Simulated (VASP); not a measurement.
Input of a VASP 6.6.1 run:

File INCAR:

```
ALGO     = Normal         # electronic algorithm
EDIFF    = 1E-6           # SCF threshold, eV
ENCUT    = 520            # plane-wave cutoff, eV
GGA      = PE             # functional
GGA_COMPAT= False        
ISIF     = 2              # what is computed and relaxed
ISMEAR   = -1             # smearing method
ISPIN    = 2              # spin polarisation
LASPH    = True           # aspherical terms in the spheres
LCHARG   = False          # write CHGCAR
LMAXMIX  = 4              # l up to which the mixer works
LORBIT   = 11             # projections on sites
LREAL    = False          # projectors in reciprocal space
LWAVE    = False          # write WAVECAR
MAGMOM   = -1.07          # initial moments
NBANDS   = 16             # bands
NELM     = 200            # most SCF steps
PREC     = Accurate       # precision mode
SIGMA    = 0.1            # smearing width, eV
```

KPOINTS

```
k-points
0
Gamma
  1 1 1
```

Contents of POSCAR:

```
Cu
1.0
    8.5000000000      0.0000000000      0.0000000000
    0.0000000000      8.5000000000      0.0000000000
    0.0000000000      0.0000000000      8.5000000000
Cu
1
Direct
    0.0000000000      0.0000000000      0.0000000000
```

Potentials or basis: VASP PAW PBE potentials, release 64 (Cu).

Command:

```bash
$ cat potpaw_PBE.64/Cu/POTCAR > POTCAR
$ mpirun -np 1 vasp_gam > vasp.out
```

Estimate the net moment.

-0.98 μB per cell.

Predict the gap between the frontier levels.

0.87 eV.

Predict the site moments.

Cu -0.32 μB.

Timing: the PBE single point behind this took 34 s of wall time on one MPI rank of Intel Xeon Platinum 8559C (Emerald Rapids). The host was shared, so the time is rough.
